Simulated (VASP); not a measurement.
V, 2 atoms in the cell. It takes space group R-3m (No. 166, trigonal). The conventional cell has a = 3.885 Å, b = 3.885 Å, c = 9.374 Å, α = 90.00°, β = 90.00°, γ = 120.00°. V (site symmetry 3m) has 4 V at 2.34 to 2.38 Å within 3.1 Å.  This cell differs from its parent crystal: equal xy, yz and zx shear strains of -1 %.

| Item | Value |
| --- | --- |
| Program | VASP 6.6.1 |
| Task | electric field gradients |
| Functional | PBE |
| Potentials or basis | VASP PAW PBE potentials, release 64 (V_sv) |
| Cutoff | 520 eV |
| k mesh | 10 × 10 × 10 |
| Occupations | fermi-dirac, width 0.08 eV |
| Spin | collinear spin, ferromagnetic start |
| Starting moments | [1.5, 1.5] μB |
| Dipole correction | no |
| Further INCAR settings | ALGO = Normal; EDIFF = 1e-08; NBANDS = 24 |

Potentials or basis: VASP PAW PBE potentials, release 64 (V_sv).

Run with:

```sh
$ cat potpaw_PBE.64/V_sv/POTCAR > POTCAR
$ mpirun -np 1 vasp_std > vasp.out
```

Hardware: 1 thread of Oxide Virtual Turin-like Processor (shared host).

Estimate the wall time of this run.

Wall time 2.3 min on 1 thread of Oxide Virtual Turin-like Processor, with other jobs on the host, peak memory 0.26 GiB. Counts: scf iterations 18, k points 116.
